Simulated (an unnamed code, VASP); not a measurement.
**One calculation of CdTe, two programs**

```xyz
2
Lattice="0.0000 3.1198 3.1198 3.1198 0.0000 3.1198 3.1198 3.1198 0.0000" Properties=species:S:1:pos:R:3 pbc="T T T"
Te    3.1198    3.1198    3.1198
Cd    0.0000    0.0000    0.0000
```

Alike in both runs: task single point; functional r2SCAN; k mesh 5 × 5 × 5; no spin polarisation.

```csv
,VASP,unnamed code
version,VASP 6.6.1,unnamed code
potentials or method,"VASP PAW PBE potentials, release 64 (Te, Cd), cutoff 550 eV",PAW plane waves
occupations,"fermi-dirac, width 0.1 eV",fermi-dirac
valence electrons in the cell,18,36
```

The unnamed code gave:

```
gap on the k mesh at the Fermi level (eV) : none
pressure (GPa)                            : -3.3
```

**Question.** What did VASP give for the same quantities?

**Answer.** gap on the k mesh at the Fermi level (eV): none; pressure (GPa): -3.2.

VASP's potentials were made for PBE, not for r2SCAN. A gap of «none» marks a metal or a gap that the smearing closes. VASP's potentials hold 18 valence electrons a cell and the unnamed code's 36, so a difference there can come from the potentials and not from the codes.

Neither program's run includes spin-orbit coupling.
